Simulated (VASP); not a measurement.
Set up this calculation in VASP 6.6.1, as the native input.

- Task: single point
- Functional: PBE
- Potentials or basis: VASP PAW PBE potentials, release 64 (Al, O)
- Cutoff: 600 eV
- k mesh: 6 × 6 × 6
- Occupations: gaussian, width 0.02 eV
- Spin: no spin polarisation
- Dipole correction: no
- Further INCAR settings: ALGO = Normal; EDIFF = 1e-06; NBANDS = 35

The structure of Al2O3 lies in POSCAR:

```
Al2O3
1.0
    2.3900000000      1.3798671000      4.3400000000
   -2.3900000000      1.3798671000      4.3400000000
    0.0000000000     -2.7597343000      4.3400000000
Al O
4 6
Direct
    0.3523000000      0.3523000000      0.3523000000
    0.1477000000      0.1477000000      0.1477000000
    0.6477000000      0.6477000000      0.6477000000
    0.8523000000      0.8523000000      0.8523000000
    0.5564000000      0.9436000000      0.2500000000
    0.2500000000      0.5564000000      0.9436000000
    0.9436000000      0.2500000000      0.5564000000
    0.4436000000      0.0564000000      0.7500000000
    0.7500000000      0.4436000000      0.0564000000
    0.0564000000      0.7500000000      0.4436000000
```

The input as run:

INCAR

```
PREC     = Accurate       # precision mode
ENCUT    = 600            # plane-wave cutoff, eV
EDIFF    = 1E-6           # SCF threshold, eV
ISMEAR   = 0              # smearing method
SIGMA    = 0.02           # smearing width, eV
LREAL    = F              # projectors in reciprocal space
LASPH    = T              # aspherical terms in the spheres
NELM     = 120            # most SCF steps
ALGO     = Normal         # electronic algorithm
ISIF     = 2              # what is computed and relaxed
LWAVE    = F              # write WAVECAR
LCHARG   = F              # write CHGCAR
GGA      = PE             # functional
NBANDS   = 35             # bands
GGA_COMPAT= F
```

KPOINTS

```
Automatic mesh
0
Gamma
  6 6 6
```

Potentials or basis: VASP PAW PBE potentials, release 64 (Al, O).

Launch:

```bash
$ cat potpaw_PBE.64/Al/POTCAR potpaw_PBE.64/O/POTCAR > POTCAR
$ mpirun -np 1 vasp_std > vasp.out
```

It gave:

```yaml
Pressure: 4.3 GPa
Largest_force: 0.031 eV/Å
Band_gap_on_the_k_mesh: 6.07 eV
```

Caveat: the cell stands under pressure.

Run time: 2.4 min on 1 thread of Intel(R) Xeon(R) Processor (Emerald Rapids), on a shared host, peak memory 0.29 GiB.
